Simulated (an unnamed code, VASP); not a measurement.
## Two plane-wave programs on Ni

```xyz
1
Lattice="-1.3985 1.3985 1.3985 1.3985 -1.3985 1.3985 1.3985 1.3985 -1.3985" Properties=species:S:1:pos:R:3 pbc="T T T"
Ni    0.0000    0.0000    0.0000
```

Alike in both runs: task relaxation of cell and atoms; functional LDA; k mesh 16 × 16 × 16; occupations fermi-dirac, width 0.05 eV; collinear spin.

|  | VASP | unnamed code |
| --- | --- | --- |
| version | VASP 6.6.1 | unnamed code |
| potentials or method | VASP PAW LDA potentials, release 64 (Ni), cutoff 600 eV | plane waves (420 eV) with PAW, scalar-relativistic |
| valence electrons in the cell | 10 | 18 |

```csv
,VASP,unnamed code,unnamed code less VASP
net moment per atom (μB),0.36,0.44,+0.084
size of the moment on the site where the two differ most (μB),0.36,0.46,+0.100
relaxed volume (Å³/atom),10.06,10.09,+0.028
relaxed cell length with the largest relative difference (Å),2.356,2.358,+0.0022
```

LDA's correlation is that of Perdew and Zunger in VASP and of Perdew and Wang (1992) in the unnamed code. Site moments also hang on the region over which each program counts them. VASP's potentials hold 10 valence electrons a cell and the unnamed code's 18, so a difference there can come from the potentials and not from the codes.

Run times:

|  | VASP | unnamed code |
| --- | --- | --- |
| wall time | not given | 6.5 s |
| run on | 1 core | 2 threads |
| processor | Intel Xeon 8259CL | AMD EPYC 9R45 (Zen 5) |
| launch command | `mpirun -np 1 vasp_std > vasp.out` | not recorded |

Each time is that of a single run on a shared host, so it is rough. The unnamed code's time covers its whole relaxation, of 6 steps. The unnamed code was a development build. These times show the scale of the cost.
